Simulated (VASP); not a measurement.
# GaNi2O5 (P4/mmm) in VASP: further runs, part 2 of 2

VASP 6.6.1.

### 4 Single point, PBE, collinear spin, ferromagnetic start

This run uses another cell than the first one, of 19.09 Å³/atom.

The input, INCAR:

```
PREC     = Accurate       # precision mode
ENCUT    = 600            # plane-wave cutoff, eV
EDIFF    = 1E-6           # SCF threshold, eV
ISMEAR   = 0              # smearing method
SIGMA    = 0.2            # smearing width, eV
LREAL    = F              # projectors in reciprocal space
LASPH    = T              # aspherical terms in the spheres
NELM     = 200            # most SCF steps
ALGO     = Normal         # electronic algorithm
ISIF     = 2              # what is computed and relaxed
LWAVE    = F              # write WAVECAR
LCHARG   = T              # write CHGCAR
ISPIN    = 2              # spin polarisation
MAGMOM   = 0 2 2 0 0 0 0 0 # initial moments
LORBIT   = 11             # projections on sites
LMAXMIX  = 4              # l up to which the mixer works
GGA      = PE             # functional
LELF     = T              # ELF
LVHAR    = T            
NBANDS   = 46             # bands
GGA_COMPAT= F
```

The input, KPOINTS:

```
Automatic mesh
0
Gamma
  4 4 3
```

The input, POSCAR:

```
GaNi2O5
1.0
    5.2378195124      0.0000000000      0.0000000000
    0.0000000000      5.2378195124      0.0000000000
    0.0000000000      0.0000000000      5.5652586061
Ga Ni O
1 2 5
Direct
    0.5000000000      0.5000000000      0.5000000000
    0.0000000000      0.0000000000      0.3063539186
    0.0000000000      0.0000000000      0.6936460814
    0.8543845373      0.5000000000      0.5000000000
    0.1456154627      0.5000000000      0.5000000000
    0.5000000000      0.8543845373      0.5000000000
    0.5000000000      0.1456154627      0.5000000000
    0.0000000000      0.0000000000      0.0000000000
```

Potentials or basis: VASP PAW PBE potentials, release 64 (Ga_d, Ni, O).

Command:

```bash
$ cat potpaw_PBE.64/Ga_d/POTCAR potpaw_PBE.64/Ni/POTCAR potpaw_PBE.64/O/POTCAR > POTCAR
$ mpirun -np 1 vasp_std > vasp.out
```

OUTCAR:

```text
PREC = Accurate
   ENCUT = 600
   EDIFF = 1E-6
   ISMEAR = 0
   LREAL = F
   LASPH = T
   NELM = 200
   ISIF = 2
   ISPIN = 2
   LORBIT = 11
   GGA = PE

 ion  position               nearest neighbor table
   1  0.500  0.500  0.500-   4 1.86   5 1.86   6 1.86   7 1.86
   2  0.000  0.000  0.306-   8 1.70   3 2.16
   3  0.000  0.000  0.694-   8 1.70   2 2.16
   4  0.854  0.500  0.500-   5 1.53   1 1.86
   5  0.146  0.500  0.500-   4 1.53   1 1.86
   6  0.500  0.854  0.500-   7 1.53   1 1.86
   7  0.500  0.146  0.500-   6 1.53   1 1.86
   8  0.000  0.000  0.000-   2 1.70   3 1.70

  LATTYP: Found a simple tetragonal cell.
 ALAT       =     5.2378195124
 C/A-ratio  =     1.0625143904

  Lattice vectors:

 A1 = (   5.2378195124,   0.0000000000,   0.0000000000)
 A2 = (   0.0000000000,   5.2378195124,   0.0000000000)
 A3 = (   0.0000000000,   0.0000000000,   5.5652586061)

Analysis of symmetry for initial positions (statically):
[... 1312 lines left out ...]
  external PRESSURE =      27.2072152 kB  Pullay stress =       0.0000000 kB

 VOLUME and BASIS-vectors are now :
 -----------------------------------------------------------------------------
  energy-cutoff  :      600.00
  volume of cell :      152.68
      direct lattice vectors                 reciprocal lattice vectors
     5.237819512  0.000000000  0.000000000     0.190919141  0.000000000  0.000000000
     0.000000000  5.237819512  0.000000000     0.000000000  0.190919141  0.000000000
     0.000000000  0.000000000  5.565258606     0.000000000  0.000000000  0.179686169

 POSITION                                       TOTAL-FORCE (eV/Angst)
 -----------------------------------------------------------------------------------
      2.61891      2.61891      2.78263         0.000000      0.000000      0.000000
      0.00000      0.00000      1.70494         0.000000     -0.000000     -0.362936
      0.00000      0.00000      3.86032         0.000000     -0.000000      0.362936
      4.47511      2.61891      2.78263        -0.121065     -0.000000      0.000000
      0.76271      2.61891      2.78263         0.121065      0.000000      0.000000
      2.61891      4.47511      2.78263         0.000000     -0.121065      0.000000
      2.61891      0.76271      2.78263        -0.000000      0.121065     -0.000000
      0.00000      0.00000      0.00000         0.000000      0.000000      0.000000
 -----------------------------------------------------------------------------------
    total drift:                                0.000000     -0.000000     -0.000000

  FREE ENERGIE OF THE ION-ELECTRON SYSTEM (eV)
  ---------------------------------------------------
  free  energy   TOTEN  =       -34.0389974659 eV

  energy  without entropy=      -33.8781810171  energy(sigma->0) =      -33.95858924

 total charge

# of ion       s       p       d       tot
------------------------------------------
    1        0.830   0.656  10.199  11.686
    2        0.341   0.354   8.364   9.060
    3        0.341   0.354   8.364   9.060
    4        1.589   3.272   0.000   4.861
    5        1.589   3.272   0.000   4.861
    6        1.589   3.272   0.000   4.861
    7        1.589   3.272   0.000   4.861
    8        1.569   3.394   0.000   4.963
--------------------------------------------------
tot          9.439  17.847  26.927  54.213

 magnetization (x)

# of ion       s       p       d       tot
------------------------------------------
    1        0.017  -0.002   0.002   0.016
    2        0.065   0.002   1.212   1.279
    3        0.065   0.002   1.212   1.279
    4        0.007   0.203   0.000   0.210
    5        0.007   0.203   0.000   0.210
    6        0.007   0.203   0.000   0.210
    7        0.007   0.203   0.000   0.210
    8        0.006   0.473   0.000   0.480
--------------------------------------------------
tot          0.181   1.287   2.425   3.893
```

OSZICAR:

```text
N       E                     dE             d eps       ncg     rms          rms(c)
DAV:   1     0.717284641296E+03    0.71728E+03   -0.29928E+04  2400   0.178E+03
DAV:   2     0.956749441692E+02   -0.62161E+03   -0.55442E+03  2368   0.503E+02
DAV:   3    -0.392853920504E+02   -0.13496E+03   -0.12456E+03  2690   0.191E+02
[... 20 lines left out ...]
DAV:  24    -0.340387764968E+02   -0.27367E-03   -0.20166E-04  3170   0.870E-02    0.132E-01
DAV:  25    -0.340389682427E+02   -0.19175E-03   -0.21773E-04  3026   0.986E-02    0.907E-02
DAV:  26    -0.340390093229E+02   -0.41080E-04   -0.94521E-05  2760   0.598E-02    0.613E-02
DAV:  27    -0.340389971437E+02    0.12179E-04   -0.48931E-05  2734   0.425E-02    0.190E-02
DAV:  28    -0.340389974659E+02   -0.32226E-06   -0.84098E-06  2234   0.183E-02
   1 F= -.34038997E+02 E0= -.33958589E+02  d E =-.160816E+00  mag=     4.2374
```

It took 11 min on 1 thread of Oxide Virtual Turin-like, shared host; peak memory 0.41 GiB.

Results:

| Quantity | Value |
| --- | --- |
| Free energy | -34.0390 eV |
| Pressure | 2.7 GPa |
| Largest force | 0.363 eV/Å |
| Net moment | 4.24 μB per cell |
| Site moments | Ga +0.02; Ni +1.28; O +0.21, +0.48 (each value once) μB |
| Valence electrons inside the program's atomic spheres | Ga 11.69; Ni 9.06; O 4.86, 4.96 (each value once) |

Forces on the atoms (eV/Å):
```
Ga   0.000  0.000  0.000
Ni   0.000  0.000 -0.363
Ni   0.000  0.000  0.363
O   -0.121  0.000  0.000
O    0.121  0.000  0.000
O    0.000 -0.121  0.000
O    0.000  0.121  0.000
O    0.000  0.000  0.000
```

Caveat: the k points lie up to 0.38 Å⁻¹ apart; semilocal functionals often make such compounds metallic where correlation or magnetic order opens a gap, which also shifts bond lengths. With open d or f shells a metallic result of PBE can be an artefact of self-interaction; +U or a hybrid may open a gap.
